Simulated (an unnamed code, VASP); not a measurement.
BN in VASP and in the unnamed code

```
B N
1.0
     1.25208    0.72289    3.49491
    -1.25208    0.72289    3.49491
     0.00000   -1.44578    3.49491
B N
1 1
Direct
  0.99962 0.99962 0.99962
  0.33281 0.33281 0.33281
```

Alike in both runs: task single point; functional PBEsol; k mesh 12 × 12 × 12; occupations gaussian, width 0.02 eV; no spin polarisation.

|  | VASP | unnamed code |
| --- | --- | --- |
| version | VASP 6.6.1 | unnamed code |
| potentials or method | VASP PAW PBE potentials, release 64 (B, N) | scalar-relativistic, plane waves, PAW |
| plane-wave cutoff (eV) | 520 | 420 |
| valence electrons in the cell | 8 | 8 |

```csv
,VASP,unnamed code,unnamed code less VASP
gap on the k mesh at the Fermi level (eV),4.24,4.25,+0.010
least direct gap on the mesh (eV),4.63,4.63,+0.006
```

VASP's potentials were made for PBE, not for PBEsol.

Time and hardware:

- unnamed code: 173 s of wall time on 1 thread of an Arm Neoverse V1, started by `dft run input.yaml --threads 1 --pin off --max-ram 3072MiB --backend cpu --events-out ev --progress --plain --runs-dir out`.

Each run was timed once on a host shared with other jobs, which can slow it. A run may also have computed things that aren't shown. The unnamed code was a development build. These times show the scale of the cost.
